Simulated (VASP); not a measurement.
# Ag3P2 (P-4m2) in VASP: further runs

The runs below take Ag3P2 through single point, relaxation of cell and atoms, with PBE.

Program: VASP 6.6.1. These are calculated values, not measurements. Logs are shortened: lines on timing, memory, paths and dates and some standing lists are left out, and cuts for length are marked.

## Step 1: The cell of the first run

Symmetry: P-4m2, No. 115, tetragonal system. The conventional cell has a = 4.181 Å, b = 4.181 Å, c = 5.918 Å, α = 90.00°, β = 90.00°, γ = 90.00°. Ag (site symmetry -4m2) has 4 P at 2.54 Å and 2 Ag at 2.96 Å within 3.3 Å. Within 3.4 Å of Ag (site symmetry -4m2) lie 4 P at 2.58 Å and 4 Ag at 2.96 Å. Ag (site symmetry -4m2) has 4 P at 2.58 Å and 6 Ag at 2.96 Å within 3.4 Å. P (site symmetry 2mm) has 6 Ag at 2.54 to 2.58 Å within 3.3 Å.

## Step 2: Single point, PBE (atoms taken out)

Contents of INCAR:

```
SYSTEM = Ag3P2
PREC     = Accurate       ! precision mode
ENCUT    = 520            ! plane-wave cutoff, eV
EDIFF    = 1E-6           ! SCF threshold, eV
ISMEAR   = 0              ! smearing method
SIGMA    = 0.1            ! smearing width, eV
LREAL    = .FALSE.        ! projectors in reciprocal space
LASPH    = .TRUE.         ! aspherical terms in the spheres
NELM     = 60             ! most SCF steps
ALGO     = Normal         ! electronic algorithm
ISIF     = 2              ! what is computed and relaxed
LWAVE    = .FALSE.        ! write WAVECAR
LCHARG   = .FALSE.        ! write CHGCAR
GGA      = PE             ! functional
NBANDS   = 30             ! bands
```

Contents of KPOINTS:

```
Automatic mesh
0
G
  10 10 6
  0 0 0
```

Contents of POSCAR:

```
Ag3P2
1.0
    4.1808037763      0.0000000000      0.0000000000
    0.0000000000      4.1808037763      0.0000000000
    0.0000000000      0.0000000000      5.9182728271
Ag P
3 2
Direct
    0.0000000000      0.0000000000      0.0000000000
    0.5000000000      0.5000000000      0.5000000000
    0.0000000000      0.0000000000      0.5000000000
    0.5000000000      0.0000000000      0.7567838310
    0.0000000000      0.5000000000      0.2432161690
```

Potentials or basis: VASP PAW PBE potentials, release 64 (Ag, P).

Started as:

```bash
$ cat potpaw_PBE.64/Ag/POTCAR potpaw_PBE.64/P/POTCAR > POTCAR
$ mpirun -np 1 vasp_std > vasp.out
```

OUTCAR:

```text
SYSTEM = Ag3P2
   PREC = Accurate
   ENCUT = 520
   EDIFF = 1E-6
   ISMEAR = 0
   LREAL = .FALSE.
   LASPH = .TRUE.
   NELM = 60
   ISIF = 2
   GGA = PE

 ion  position               nearest neighbor table
   1  0.000  0.000  0.000-   4 2.54   5 2.54   5 2.54   4 2.54   3 2.96   3 2.96
   2  0.500  0.500  0.500-   4 2.58   5 2.58   4 2.58   5 2.58   3 2.96   3 2.96   3 2.96   3 2.96

   3  0.000  0.000  0.500-   4 2.58   5 2.58   5 2.58   4 2.58   2 2.96   2 2.96   2 2.96   2 2.96
                             1 2.96   1 2.96
   4  0.500  0.000  0.757-   1 2.54   1 2.54   3 2.58   2 2.58   2 2.58   3 2.58
   5  0.000  0.500  0.243-   1 2.54   1 2.54   3 2.58   2 2.58   3 2.58   2 2.58

  LATTYP: Found a simple tetragonal cell.
 ALAT       =     4.1808037763
 C/A-ratio  =     1.4155825396

  Lattice vectors:

 A1 = (   4.1808037763,   0.0000000000,   0.0000000000)
 A2 = (   0.0000000000,   4.1808037763,   0.0000000000)
 A3 = (   0.0000000000,   0.0000000000,   5.9182728271)

Analysis of symmetry for initial positions (statically):
=====================================================================
 Subroutine PRICEL returns:
 Original cell was already a primitive cell.

 Routine SETGRP: Setting up the symmetry group for a
 simple tetragonal supercell.

 Subroutine GETGRP returns: Found  8 space group operations
 (whereof  8 operations were pure point group operations)
 out of a pool of 16 trial point group operations.

The static configuration has the point symmetry D_2d.

Analysis of symmetry for dynamics (positions and initial velocities):
=====================================================================
 Subroutine PRICEL returns:
 Original cell was already a primitive cell.

 Routine SETGRP: Setting up the symmetry group for a
 simple tetragonal supercell.

 Subroutine GETGRP returns: Found  8 space group operations
 (whereof  8 operations were pure point group operations)
 out of a pool of 16 trial point group operations.

The dynamic configuration has the point symmetry D_2d.

 Subroutine INISYM returns: Found  8 space group operations
 (whereof  8 operations are pure point group operations),
 and found     1 'primitive' translations

----------------------------------------------------------------------------------------
[... 98 lines left out ...]
   NELM   =     60;   NELMIN=  2; NELMDL= -5     # of ELM steps
   EDIFF  = 0.1E-05   stopping-criterion for ELM
   LREAL  =      F    real-space projection
   EDIFFG = 0.1E-04   stopping-criterion for IOM
   NSW    =      0    number of steps for IOM
   IBRION =     -1    ionic relax: 0-MD 1-quasi-New 2-CG
   NFREE  =      0    steps in history (QN), initial steepest desc. (CG)
   ISIF   =      2    stress and relaxation
   ISYM   =      2    0-nonsym 1-usesym 2-fastsym
   POTIM  = 0.5000    time-step for ionic-motion
   TEBEG  =    0.0;   TEEND  =   0.0 temperature during run
   PSTRESS=    0.0 pullay stress
   NELECT =      43.0000    total number of electrons
   NUPDOWN=      -1.0000    fix difference up-down
   EMIN   =  10.00;   EMAX   =-10.00  energy-range for DOS
   EFERMI =   0.00;   METHOD = LEGACY
   ISMEAR =     0;   SIGMA  =   0.10  broadening in eV -4-tet -1-fermi 0-gaus
   EFERMI_NEDOS =   21; number of points for ismear=-14 and -15
   IALGO  =     38    algorithm
   IMIX   =      4    mixing-type and parameters
     AMIX     =   0.40;   BMIX     =  1.00
     AMIX_MAG =   1.60;   BMIX_MAG =  1.00
  volume/ion in A,a.u.               =      20.69       139.62
  Fermi-wavevector in a.u.,A,eV,Ry     =   1.221779  2.308828 20.310027  1.492745
  Thomas-Fermi vector in A             =   2.356950
   LORBIT       =      0    0 simple, 1 ext, 2 COOP (PROOUT), +10 PAW based schemes
   GGA     = PE    functional components
   LHFCALC =     F    Hartree Fock is set to
   AEXX    =    0.0000 exact exchange contribution
   IVDW    =     0    specifies the selected vdW correction
   LEPSILON=     F    determine dielectric tensor
   LRPA    =     F    only Hartree local field effects (RPA)
 non-spin polarized calculation
 Gauss-broadening in eV      SIGMA  =   0.10
  energy-cutoff  :      520.00
  volume of cell :      103.45
 maximum number of plane-waves:      2808
 NGX is ok and might be reduce to    32

 number of electron      43.0000032 magnetization

 Free energy of the ion-electron system (eV)
  ---------------------------------------------------
  ext. energy  EPLUGINS =         0.00000000
  ---------------------------------------------------
  free energy    TOTEN  =       -17.23989331 eV

  energy without entropy =      -17.22256576  energy(sigma->0) =      -17.23122954

 E-fermi :   5.5065     XC(G=0): -10.2779

 val. band max:        5.5018401143   @ k =   0.3000   0.2000   0.1667
 cond. band min:       5.5097715796   @ k =   0.4000   0.0000   0.1667
 fundamental gap:      0.0079314653
 Fermi energy:         5.5065263527

 k-point     1 :       0.0000    0.0000    0.0000
  band No.  band energies     occupation
      1      -5.7360      2.00000
      2      -4.6976      2.00000
      3      -0.5632      2.00000
      4      -0.4794      2.00000
      5      -0.4794      2.00000
      6      -0.3152      2.00000
[... 781 lines left out ...]
     29      11.7443      0.00000
     30      13.2904      0.00000

 [... further k-points ...]

------------------------ aborting loop because EDIFF is reached ----------------------------------------

  FORCE on cell =-STRESS in cart. coord.  units (eV):
  Direction    XX          YY          ZZ          XY          YZ          ZX
  --------------------------------------------------------------------------------------
  -------------------------------------------------------------------------------------
  Total       -0.0619068     -0.0619068     -0.0573921      0.0000000      0.0000000     -0.0000000
  in kB       -0.9588148     -0.9588148     -0.8888900      0.0000000      0.0000000     -0.0000000
  external PRESSURE =      -0.9355065 kB  Pullay stress =       0.0000000 kB

 VOLUME and BASIS-vectors are now :
 -----------------------------------------------------------------------------
  energy-cutoff  :      520.00
  volume of cell :      103.45
      direct lattice vectors                 reciprocal lattice vectors
     4.180803776  0.000000000  0.000000000     0.239188456  0.000000000  0.000000000
     0.000000000  4.180803776  0.000000000     0.000000000  0.239188456  0.000000000
     0.000000000  0.000000000  5.918272827     0.000000000  0.000000000  0.168968216

 POSITION                                       TOTAL-FORCE (eV/Angst)
 -----------------------------------------------------------------------------------
      0.00000      0.00000      0.00000        -0.000000      0.000000      0.000000
      2.09040      2.09040      2.95914         0.000000     -0.000000      0.000000
      0.00000      0.00000      2.95914        -0.000000      0.000000      0.000000
      2.09040      0.00000      4.47885        -0.000000      0.000000     -0.008177
      0.00000      2.09040      1.43942        -0.000000      0.000000      0.008177
 -----------------------------------------------------------------------------------
    total drift:                                0.000000      0.000000     -0.000000

  FREE ENERGIE OF THE ION-ELECTRON SYSTEM (eV)
  ---------------------------------------------------
  free  energy   TOTEN  =       -17.2398933131 eV

  energy  without entropy=      -17.2225657598  energy(sigma->0) =      -17.23122954
```

OSZICAR:

```text
N       E                     dE             d eps       ncg     rms          rms(c)
DAV:   1     0.248997859597E+03    0.24900E+03   -0.20202E+04  5080   0.130E+03
DAV:   2    -0.976768828696E+01   -0.25877E+03   -0.24896E+03  5538   0.287E+02
DAV:   3    -0.191197152728E+02   -0.93520E+01   -0.92533E+01  6026   0.542E+01
DAV:   4    -0.192312315469E+02   -0.11152E+00   -0.11141E+00  5672   0.623E+00
DAV:   5    -0.192332617139E+02   -0.20302E-02   -0.20300E-02  6222   0.842E-01    0.131E+01
DAV:   6    -0.173047395377E+02    0.19285E+01   -0.89058E+00  5574   0.284E+01    0.107E+01
DAV:   7    -0.172689321282E+02    0.35807E-01   -0.10497E+00  5472   0.743E+00    0.577E+00
DAV:   8    -0.172457065814E+02    0.23226E-01   -0.83913E-02  5646   0.212E+00    0.867E-01
DAV:   9    -0.172398532635E+02    0.58533E-02   -0.22563E-02  5772   0.147E+00    0.309E-01
DAV:  10    -0.172398364692E+02    0.16794E-04   -0.19740E-03  5784   0.279E-01    0.218E-01
DAV:  11    -0.172398892549E+02   -0.52786E-04   -0.28899E-04  5816   0.102E-01    0.460E-02
DAV:  12    -0.172398885477E+02    0.70713E-06   -0.56263E-05  5788   0.685E-02    0.142E-02
DAV:  13    -0.172398919225E+02   -0.33748E-05   -0.51984E-06  5686   0.197E-02    0.744E-03
DAV:  14    -0.172398937677E+02   -0.18451E-05   -0.22227E-06  4484   0.811E-03    0.679E-03
DAV:  15    -0.172398933131E+02    0.45458E-06   -0.18759E-07  3306   0.293E-03
   1 F= -.17239893E+02 E0= -.17231230E+02  d E =-.173276E-01
```

Wall time 80 s (1 thread of Intel Xeon 6975P-C (Granite Rapids), shared host); peak memory 0.34 GiB.

Results:

| Item | Value |
| --- | --- |
| Free energy | -17.2399 eV |
| Pressure | -0.1 GPa |
| Largest force | 0.008 eV/Å |
| Band gap on the k mesh | zero (an odd number of electrons rules out a gap without spin polarisation) |

Forces on the atoms (eV/Å):
```
Ag   0.000  0.000  0.000
Ag   0.000  0.000  0.000
Ag   0.000  0.000  0.000
P    0.000  0.000 -0.008
P    0.000  0.000  0.008
```

Caveat: the cell differs from its parent crystal (atoms taken out).

## Step 3: Relaxation of cell and atoms, PBE (atoms taken out)

Contents of INCAR:

```
SYSTEM = Ag3P2
PREC     = Accurate       ! precision mode
ENCUT    = 600            ! plane-wave cutoff, eV
EDIFF    = 1E-6           ! SCF threshold, eV
ISMEAR   = 0              ! smearing method
SIGMA    = 0.1            ! smearing width, eV
LREAL    = .FALSE.        ! projectors in reciprocal space
LASPH    = .TRUE.         ! aspherical terms in the spheres
NELM     = 100            ! most SCF steps
ALGO     = Normal         ! electronic algorithm
ISIF     = 3              ! what is computed and relaxed
LWAVE    = .FALSE.        ! write WAVECAR
LCHARG   = .FALSE.        ! write CHGCAR
GGA      = PE             ! functional
IBRION   = 2              ! ionic algorithm
NSW      = 100            ! ionic steps
EDIFFG   = -0.01          ! ionic threshold
```

Contents of KPOINTS:

```
regular mesh
0
G
  10 10 6
  0 0 0
```

Contents of POSCAR:

```
Ag3P2
1.0
    4.1774393814      0.0000000000      0.0000000000
    0.0000000000      4.1774393814      0.0000000000
    0.0000000000      0.0000000000      5.9392797319
Ag P
3 2
Direct
    0.0000000000      0.0000000000      0.0000000000
    0.5000000000      0.5000000000      0.5000000000
    0.0000000000      0.0000000000      0.5000000000
    0.5000000000      0.0000000000      0.7553650737
    0.0000000000      0.5000000000      0.2446349263
```

Potentials or basis: VASP PAW PBE potentials, release 64 (Ag, P).

Started as:

```bash
$ cat potpaw_PBE.64/Ag/POTCAR potpaw_PBE.64/P/POTCAR > POTCAR
$ mpirun -np 1 vasp_std > vasp.out
```

Wall time 4.5 min (1 thread of Intel Xeon 6975P-C (Granite Rapids), shared host); peak memory 0.4 GiB.

It converged, with:

| Item | Value |
| --- | --- |
| Free energy | -17.2396 eV |
| Relaxed volume | 20.66 Å³/atom |
| Relaxed cell | a = 4.179 Å, b = 4.179 Å, c = 5.916 Å, α = 90.00°, β = 90.00°, γ = 90.00° |
| Space group after relaxing (to 0.1 Å) | P-4m2 (No. 115) |
| Energy gained by relaxing | 0.1 meV/atom |
| Ionic steps | 5 |
| Pressure after relaxing | 0.0 GPa |
| Band gap on the k mesh | zero (an odd number of electrons rules out a gap without spin polarisation) |

The path:
```tsv
step	energy change (eV)	largest force (eV/Å)	pressure (GPa)	volume (Å³)
1	0.0000	0.0363	-0.13	103.65
2	-0.0003	0.0357	0.02	103.39
3	-0.0003	0.0353	0.11	103.25
4	-0.0005	0.0175	0.06	103.27
5	-0.0006	0.0020	0.01	103.30
```

Final structure:
```cif
data_structure
_symmetry_space_group_name_H-M 'P 1'
_symmetry_Int_Tables_number 1
_cell_length_a 4.1787
_cell_length_b 4.1787
_cell_length_c 5.9160
_cell_angle_alpha 90.000
_cell_angle_beta 90.000
_cell_angle_gamma 90.000
_cell_volume 103.30
loop_
_atom_site_label
_atom_site_type_symbol
_atom_site_fract_x
_atom_site_fract_y
_atom_site_fract_z
_atom_site_occupancy
Ag1 Ag 0.00000 0.00000 0.00000 1
Ag2 Ag 0.50000 0.50000 0.50000 1
Ag3 Ag 0.00000 0.00000 0.50000 1
P1 P 0.50000 0.00000 0.75677 1
P2 P 0.00000 0.50000 0.24323 1
```

Levels at points of the mesh, in eV from the Fermi level:
| k point | band 17 | band 18 | band 19 | band 20 | band 21 | band 22 | band 23 | band 24 | band 25 |
| --- | --- | --- | --- | --- | --- | --- | --- | --- | --- |
| (0.00, 0.00, 0.00) | -3.03 | -2.13 | -1.49 | -1.49 | 1.58 | 1.58 | 1.69 | 1.69 | 3.36 |
| (0.50, 0.00, 0.00) | -3.95 | -2.51 | -2.33 | -1.10 | -0.97 | 0.29 | 0.70 | 3.64 | 4.89 |
| (0.50, 0.50, 0.00) | -3.65 | -2.52 | -1.80 | -1.64 | -1.50 | -1.50 | -1.14 | 2.91 | 3.52 |
| (0.00, 0.00, 0.50) | -3.03 | -0.92 | -0.59 | -0.38 | -0.38 | 0.42 | 0.42 | 3.50 | 3.82 |
| (0.50, 0.00, 0.50) | -3.98 | -3.84 | -3.65 | 0.53 | 0.71 | 0.73 | 0.87 | 2.16 | 3.52 |
| (0.50, 0.50, 0.50) | -3.55 | -3.25 | -2.33 | -2.33 | -1.81 | -1.65 | -1.22 | 5.71 | 5.71 |

Caveat: the cell differs from its parent crystal (atoms taken out).
